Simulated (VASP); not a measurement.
Runs of VASP 6.6.1 on Os. The structure is that of space group Im-3m (No. 229), or close to it. The cells are those of the table. This isn't the form of Os at room conditions, which is hcp.

```tsv
task	cell	k mesh	cutoff (eV)	gap on the mesh (eV)	pressure (GPa)
single point	a = 2.587 Å, angles 109.5°, 1 atom	16 × 16 × 16	520	none	41.3
single point	a = 2.624 Å, angles 109.5°, 1 atom	16 × 16 × 16	520	none	(b)
single point	a = 2.660 Å, angles 109.5°, 1 atom	14 × 14 × 14	520	none	1.2
single point	a = 2.549 Å, angles 109.5°, 1 atom	16 × 16 × 16	520	none	(a)
single point	a = 2.695 Å, angles 109.5°, 1 atom	16 × 16 × 16	520	none	-12.7
single point	a = 2.660 Å, angles 109.5°, 1 atom	16 × 16 × 16	520	none	1.3
relaxation of cell and atoms	relaxed from a = 2.629 Å, angles 109.5°, 1 atom	14 × 14 × 14	600	none	-0.1
```

Alike in all rows: level r2SCAN; potentials or basis VASP PAW PBE potentials, release 64 (Os); no spin polarisation; smearing fermi-dirac 0.1 eV.

Q: Fill in the values left out.

A: (a) 69.4; (b) 19.0.

Caveats: the PAW data sets were made with another functional, which shifts forces and pressure a little; spin-orbit coupling is left out, which moves the levels of the heavy elements; the cell stands under pressure (at least some runs); the cell stands under tension (at least some runs).

A k mesh can miss the band edges, and the runs leave out spin-orbit coupling on Os.

A gap of «none» marks levels without a gap at the run's occupations.

Wall-clock times: r2SCAN single point (6 runs), 37 to 77 s each; r2SCAN cell relaxation, 2.5 min. They ran on one MPI rank of various AMD EPYC and Intel Xeon processors. Launch command: `mpirun -np 1 vasp_std > vasp.out`. The times give a sense of scale, and aren't a controlled comparison. The hosts were shared with other jobs.
